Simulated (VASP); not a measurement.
# ZrO3: single point with PBEsol

ZrO3:

```
Zr O
1.0
     4.12810    0.00000    0.00000
     0.00000    4.12810    0.00000
     0.00000    0.00000    4.12810
Zr O
1 3
Cartesian
  2.0641 2.0641 2.0641
  2.0641 2.0641 0.0000
  2.0641 0.0000 2.0641
  0.0000 2.0641 2.0641
```

```
Program             : VASP 6.6.1
Task                : single point
Functional          : PBEsol
Potentials or basis : VASP PAW PBE potentials, release 64 (Zr_sv, O)
Cutoff              : 600 eV
k mesh              : 5 × 5 × 5
Occupations         : fermi-dirac, width 0.1 eV
Spin                : no spin polarisation
```

```
Pressure               : 0.1 GPa
Band gap on the k mesh : zero (bands 15 and 16 overlap by 0.50 eV)
```

Levels at points of the mesh, in eV from the Fermi level:
```csv
k point,band 12,band 13,band 14,band 15,band 16,band 17,band 18,band 19,band 20,band 21
"(0.00, 0.00, 0.00)",-0.32,-0.32,-0.03,-0.03,-0.03,4.76,4.76,4.76,7.00,8.35
```

Run time: 35 s on 1 thread of Intel Xeon 8481C (shared host), peak memory 0.21 GiB.

Caveat: the PAW data sets were made with another functional, which shifts forces and pressure a little.
